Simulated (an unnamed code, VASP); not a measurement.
Two plane-wave programs on CsPbI2Br

```xyz
5
Lattice="6.3651 -0.1200 0.0000 -0.1200 6.3651 0.0000 0.0000 0.0000 5.9242" Properties=species:S:1:pos:R:3 pbc="T T T"
Cs    3.1226    3.1226    2.9621
Pb    0.0000    0.0000    0.0000
I    -0.0600    3.1826    0.0000
I     3.1826   -0.0600    0.0000
Br    0.0000    0.0000    2.9621
```

Change from the starting cell: shear_xy strain -3.8%.

Alike in both runs: task single point; functional PBE; k mesh 4 × 4 × 4; occupations fermi-dirac, width 0.02 eV; no spin polarisation.

|  | VASP | unnamed code |
| --- | --- | --- |
| version | VASP 6.6.1 | unnamed code |
| potentials or method | VASP PAW PBE potentials, release 64 (Cs_sv, Pb_d, I, Br) | plane waves, PAW |
| plane-wave cutoff (eV) | 520 | 420 |
| valence electrons in the cell | 44 | 64 |

The unnamed code gave:

* gap on the k mesh at the Fermi level (eV): 1.38
* pressure (GPa): 0.5
* traceless stress, the component that is largest in VASP (GPa): 0.13

Question: Which values does VASP return?

Answer: gap on the k mesh at the Fermi level (eV): 1.39; pressure (GPa): 0.5; traceless stress, the component that is largest in VASP (GPa): 0.13.

With one functional, cell and mesh, what is left measures potentials, basis and numerics. VASP's potentials hold 44 valence electrons a cell and the unnamed code's 64, so a difference there can come from the potentials and not from the codes.

Neither program's run includes spin-orbit coupling.

How long it took:

- unnamed code: 4 s of wall time on 4 threads of an Arm Neoverse V1, started by `dft run input.yaml --threads 4 --pin off --max-ram 4608MiB --backend cpu --events-out ev --progress --plain --runs-dir out`.

Each run was timed once on a host shared with other jobs, which can slow it. A time includes anything else that the run computed. The unnamed code was a development build.
